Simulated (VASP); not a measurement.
Input of a VASP 6.6.1 run:

The input POSCAR:

```
Ta
1.0
    0.0000000000      3.0361038230      3.0361038230
    3.0361038230      0.0000000000      3.0361038230
    3.0361038230      3.0361038230      0.0000000000
Ta
2
Direct
    1.0000000000      1.0000000000      1.0000000000
    0.2500000000      0.2500000000      0.2500000000
```

INCAR.step1

```
SYSTEM = Ta
PREC = Accurate ; ENCUT = 550
ISMEAR = -1 ; SIGMA = 0.05
LREAL = .FALSE. ; LASPH = .TRUE.
NELM = 120 ; NBANDS = 18
GGA = PE ; ALGO = Normal
EDIFF = 1E-5 ; LWAVE = .TRUE.
LCHARG = .FALSE. ; GGA_COMPAT = .FALSE.
```

INCAR.step2

```
SYSTEM = Ta
PREC = Accurate ; ENCUT = 550
EDIFF = 1E-6 ; ISMEAR = -1
SIGMA = 0.05 ; LREAL = .FALSE.
LASPH = .TRUE. ; NELM = 120
ALGO = Normal ; ISIF = 2
LWAVE = .FALSE. ; LCHARG = .FALSE.
METAGGA = R2SCAN ; LMIXTAU = .TRUE.
NBANDS = 18 ; ISTART = 1
GGA_COMPAT = .FALSE.
```

The input KPOINTS:

```
regular mesh
0
G
  6 6 6
  0 0 0
```

Potentials or basis: VASP PAW PBE potentials, release 64 (Ta_pv).

The run is started by

```sh
$ cat potpaw_PBE.64/Ta_pv/POTCAR > POTCAR
$ cp INCAR.step1 INCAR
$ mpirun -np 1 vasp_std > vasp.out
$ cp INCAR.step2 INCAR
$ mpirun -np 1 vasp_std > vasp.out
```

(1) Estimate the band gap on the k mesh.

(2) Estimate the pressure.

## Answers

(1) zero (bands 11 and 12 overlap by 0.68 eV).

(2) -0.4 GPa.

Caveat: the PAW data sets were made with another functional, which shifts forces and pressure a little; spin-orbit coupling is left out, which moves the levels of the heavy elements.

The r2SCAN single point behind this (2 atoms in its input) needed 93 s of wall time on one MPI rank of AMD EPYC (Zen 3). The host was shared with other jobs, which can slow a run.
